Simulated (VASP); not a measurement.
# Cl (Im-3m) in VASP: single point with PBEsol

Aim: the single point of Cl with PBEsol.

Everything below comes from runs of VASP 6.6.1. Logs are shortened: lines on timing, memory, paths and dates and some standing lists are left out, and cuts for length are marked.

## (1) The cell of the first run

It takes space group Im-3m (No. 229, cubic). Conventional cell: a = 2.551 Å, b = 2.551 Å, c = 2.551 Å, α = 90.00°, β = 90.00°, γ = 90.00°. Cl (site symmetry m-3m) has 14 Cl at 2.21 to 2.55 Å within 2.9 Å.

## (2) Single point, PBEsol, non-collinear spin, zero start, spin-orbit coupling

INCAR reads:

```
ALGO = Normal ; EDIFF = 1E-6
ENCUT = 500 ; GGA = PS
GGA_COMPAT = False ; ISIF = 2
ISMEAR = -1 ; LASPH = True
LCHARG = False ; LORBIT = 11
LORBMOM = True ; LREAL = False
LSORBIT = True ; LWAVE = False
MAGMOM = 0 0 0 ; NBANDS = 18
NELM = 200 ; PREC = Accurate
SIGMA = 0.08
```

KPOINTS reads:

```
k-points
0
Gamma
  15 15 15
```

POSCAR reads:

```
Cl
1.0
   -1.2755288633      1.2755288633      1.2755288633
    1.2755288633     -1.2755288633      1.2755288633
    1.2755288633      1.2755288633     -1.2755288633
Cl
1
Direct
    0.0000000000      0.0000000000      0.0000000000
```

Potentials or basis: VASP PAW PBE potentials, release 64 (Cl).

On the command line:

```console
> cat potpaw_PBE.64/Cl/POTCAR > POTCAR
> mpirun -np 1 vasp_ncl > vasp.out
```

OUTCAR:

```text
EDIFF = 1E-6
   ENCUT = 500
   GGA = PS
   ISIF = 2
   ISMEAR = -1
   LASPH = True
   LORBIT = 11
   LREAL = False
   LSORBIT = True
   NELM = 200
   PREC = Accurate

 ion  position               nearest neighbor table
   1  0.000  0.000  0.000-

  LATTYP: Found a body centered cubic cell.
 ALAT       =     2.5510577266

  Lattice vectors:

 A1 = (  -1.2755288633,   1.2755288633,   1.2755288633)
 A2 = (   1.2755288633,  -1.2755288633,   1.2755288633)
 A3 = (   1.2755288633,   1.2755288633,  -1.2755288633)

Analysis of symmetry for initial positions (statically):
=====================================================================
 Subroutine PRICEL returns:
 Original cell was already a primitive cell.

 Routine SETGRP: Setting up the symmetry group for a
 body centered cubic supercell.

 Subroutine GETGRP returns: Found 48 space group operations
 (whereof 48 operations were pure point group operations)
 out of a pool of 48 trial point group operations.

The static configuration has the point symmetry O_h .

Analysis of symmetry for dynamics (positions and initial velocities):
=====================================================================
 Subroutine PRICEL returns:
 Original cell was already a primitive cell.

 Routine SETGRP: Setting up the symmetry group for a
 body centered cubic supercell.

 Subroutine GETGRP returns: Found 48 space group operations
 (whereof 48 operations were pure point group operations)
 out of a pool of 48 trial point group operations.

The dynamic configuration has the point symmetry O_h .

Analysis of structural, dynamic, and magnetic symmetry:
=====================================================================
 Subroutine PRICEL returns:
 Original cell was already a primitive cell.

 Routine SETGRP: Setting up the symmetry group for a
 body centered cubic supercell.

 Subroutine GETGRP returns: Found 48 space group operations
 (whereof 48 operations were pure point group operations)
 out of a pool of 48 trial point group operations.

The overall configuration has the point symmetry O_h .

 Subroutine INISYM returns: Found 48 space group operations
 (whereof 48 operations are pure point group operations),
 and found     1 'primitive' translations

----------------------------------------------------------------------------------------

[... 143 lines left out ...]
 cond. band min:      19.3995748095   @ k =  -0.4000  -0.4667   0.1333
 fundamental gap:      0.0167282814
 Fermi energy:        19.3913442790

 k-point     1 :       0.0000    0.0000    0.0000
  band No.  band energies     occupation
      1      -8.5567      1.00000
      2      -8.5567      1.00000
      3      23.0349      0.00000
      4      23.0349      0.00000
      5      23.2769      0.00000
      6      23.2769      0.00000
[... 481 lines left out ...]
      5      11.4075      1.00000
      6      11.4075      1.00000
[... 10 lines left out ...]
     17      48.5870      0.00000
     18      48.5870      0.00000

 [... further k-points ...]

------------------------ aborting loop because EDIFF is reached ----------------------------------------

  FORCE on cell =-STRESS in cart. coord.  units (eV):
  Direction    XX          YY          ZZ          XY          YZ          ZX
  --------------------------------------------------------------------------------------
  -------------------------------------------------------------------------------------
  Total       13.1806694     13.1806694     13.1806694     -0.0000000      0.0000000     -0.0000000
  in kB     2544.0004583   2544.0004583   2544.0004583     -0.0000000      0.0000000     -0.0000000
  external PRESSURE =    2544.0004583 kB  Pullay stress =       0.0000000 kB

 VOLUME and BASIS-vectors are now :
 -----------------------------------------------------------------------------
  energy-cutoff  :      500.00
  volume of cell :        8.30
      direct lattice vectors                 reciprocal lattice vectors
    -1.275528863  1.275528863  1.275528863     0.000000000  0.391994266  0.391994266
     1.275528863 -1.275528863  1.275528863     0.391994266  0.000000000  0.391994266
     1.275528863  1.275528863 -1.275528863     0.391994266  0.391994266  0.000000000

 POSITION                                       TOTAL-FORCE (eV/Angst)
 -----------------------------------------------------------------------------------
      0.00000      0.00000      0.00000        -0.000000      0.000000     -0.000000
 -----------------------------------------------------------------------------------
    total drift:                               -0.000000     -0.000000     -0.000000

  FREE ENERGIE OF THE ION-ELECTRON SYSTEM (eV)
  ---------------------------------------------------
  free  energy   TOTEN  =         2.9581430587 eV

  energy  without entropy=        2.9686674604  energy(sigma->0) =        2.96340526

 orbital moment (x)

 # of ion     p       tot
 --------------------------------
  1         0.000   0.000
 --------------------------------
            0.000   0.000

 orbital moment (y)

 # of ion     p       tot
 --------------------------------
  1        -0.000  -0.000
 --------------------------------
           -0.000  -0.000

 orbital moment (z)

 # of ion     p       tot
 --------------------------------
  1         0.000   0.000
 --------------------------------
            0.000   0.000

 Spin-Orbit-Coupling matrix elements

 Ion:    1  E_soc:     -0.0039282
 l=   1
     0.0000000    -0.0006547    -0.0006547
    -0.0006547     0.0000000    -0.0006547
    -0.0006547    -0.0006547     0.0000000
 l=   2
     0.0000000     0.0000000     0.0000000     0.0000000     0.0000000
     0.0000000     0.0000000     0.0000000     0.0000000     0.0000000
     0.0000000     0.0000000     0.0000000     0.0000000     0.0000000
     0.0000000     0.0000000     0.0000000     0.0000000     0.0000000
     0.0000000     0.0000000     0.0000000     0.0000000     0.0000000
 l=   3
     0.0000000     0.0000000     0.0000000     0.0000000     0.0000000     0.0000000     0.0000000
     0.0000000     0.0000000     0.0000000     0.0000000     0.0000000     0.0000000     0.0000000
     0.0000000     0.0000000     0.0000000     0.0000000     0.0000000     0.0000000     0.0000000
     0.0000000     0.0000000     0.0000000     0.0000000     0.0000000     0.0000000     0.0000000
     0.0000000     0.0000000     0.0000000     0.0000000     0.0000000     0.0000000     0.0000000
     0.0000000     0.0000000     0.0000000     0.0000000     0.0000000     0.0000000     0.0000000
     0.0000000     0.0000000     0.0000000     0.0000000     0.0000000     0.0000000     0.0000000

 total charge

# of ion       s       p       d       tot
------------------------------------------
    1        1.703   3.443   0.000   5.147

 magnetization (x)

# of ion       s       p       d       tot
------------------------------------------
    1       -0.000   0.000   0.000  -0.000

 magnetization (y)

# of ion       s       p       d       tot
------------------------------------------
    1        0.000   0.000   0.000   0.000

 magnetization (z)

# of ion       s       p       d       tot
------------------------------------------
    1        0.000  -0.000   0.000   0.000
```

OSZICAR:

```text
N       E                     dE             d eps       ncg     rms          rms(c)
DAV:   1     0.286157908742E+02    0.28616E+02   -0.34082E+03  4396   0.714E+02
DAV:   2     0.369216487122E+01   -0.24924E+02   -0.23161E+02  6130   0.161E+02
DAV:   3     0.293654539102E+01   -0.75562E+00   -0.73906E+00  4996   0.221E+01
DAV:   4     0.293453848762E+01   -0.20069E-02   -0.20063E-02  4950   0.136E+00
DAV:   5     0.293453508704E+01   -0.34006E-05   -0.33975E-05  4890   0.581E-02    0.380E+01
DAV:   6     0.295277293947E+01    0.18238E-01   -0.10481E-02  4574   0.846E-01    0.225E+01
DAV:   7     0.295776680948E+01    0.49939E-02   -0.14809E-02  4578   0.102E+00    0.462E-01
DAV:   8     0.295810639803E+01    0.33959E-03   -0.58751E-04  4558   0.211E-01    0.273E-01
DAV:   9     0.295814324247E+01    0.36844E-04   -0.84124E-05  4812   0.760E-02    0.383E-02
DAV:  10     0.295814305866E+01   -0.18381E-06   -0.14105E-06  4406   0.114E-02
   1 F= 0.29581431E+01 E0= 0.29634053E+01  d E =-.105244E-01  mag=    -0.0000     0.0000    -0.0000
```

stdout:

```text
POSCAR found type information on POSCAR Cl
 POSCAR found :  1 types and       1 ions
 scaLAPACK will be used
 -----------------------------------------------------------------------------
|                                                                             |
|                                                                             |
|     You enforced a specific xc type in the INCAR file but a different       |
|     I HOPE YOU KNOW WHAT YOU ARE DOING!                                     |
|                                                                             |
 -----------------------------------------------------------------------------

 LDA part: xc-table for (Slater+PW92), standard interpolation
 POSCAR, INCAR and KPOINTS ok, starting setup
 FFT: planning ... GRIDC
 FFT: planning ... GRID_SOFT
 FFT: planning ... GRID
 WAVECAR not read
 entering main loop
```

Wall time 19 s (1 thread of Intel Xeon 8481C, shared host); peak memory 0.14 GiB.

What came out:

```
Free energy                                           : 2.9581 eV
Pressure                                              : 254.4 GPa
Net moment                                            : 0.00 μB per cell
Valence electrons inside the program's atomic spheres : Cl 5.15
```

Moments on the atoms (μB; x, y, z):
```
Cl  0.00 0.00 0.00
```

Caveat: the cell stands under pressure; the PAW data sets were made with another functional, which shifts forces and pressure a little.
